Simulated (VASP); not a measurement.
Wanted: the native input for a VASP 6.6.1 run.

```
Task                   : single point
Functional             : PBEsol
Dispersion             : D4
Potentials or basis    : VASP PAW PBE potentials, release 64 (Ga_d, N)
Cutoff                 : 520 eV
k mesh                 : 12 × 12 × 1
Occupations            : gaussian, width 0.04 eV
Spin                   : no spin polarisation
Dipole correction      : yes
Further INCAR settings : ALGO = Normal; EDIFF = 1e-06; NBANDS = 16; NELMDL = -8
```

The structure of GaN (m.b) lies in POSCAR:

```
GaN
1.0
    3.1513997413      0.0000000000      0.0000000000
   -1.5756998707      2.7291922334      0.0000000000
    0.0000000000      0.0000000000     21.3200000000
Ga N
1 1
Direct
    0.3333333333      0.6666666667      0.6398035217
    0.0000000000      0.0000000000      0.6414572795
```

One way to write it, as run:

INCAR

```
PREC = Accurate
ENCUT = 520
EDIFF = 1E-6
ISMEAR = 0
SIGMA = 0.04
LREAL = False
LASPH = True
NELM = 120
ALGO = Normal
ISIF = 2
LWAVE = False
LCHARG = True
LDIPOL = True
IDIPOL = 3
DIPOL = 0.5 0.5 0.641
GGA = PS
IVDW = 13
LELF = True
LVHAR = True
LVACPOTAV = True
NBANDS = 16
GGA_COMPAT = False
NELMDL = -8
```

KPOINTS

```
regular mesh
0
Gamma
  12 12 1
```

Potentials or basis: VASP PAW PBE potentials, release 64 (Ga_d, N).

Launch:

```bash
$ cat potpaw_PBE.64/Ga_d/POTCAR potpaw_PBE.64/N/POTCAR > POTCAR
$ mpirun -np 1 vasp_std > vasp.out
```

It gave:

The largest force is 0.129 eV/Å. The band gap on the k mesh is 2.50 eV, indirect (least direct gap 2.67 eV). The dispersion energy per atom is -0.077 eV.

Caveat: the PAW data sets were made with another functional, which shifts forces and pressure a little.

It took 3.5 min on 1 thread of AMD EPYC 7R43 64-Core Processor (Zen 3), with other jobs on the host, peak memory 0.24 GiB.
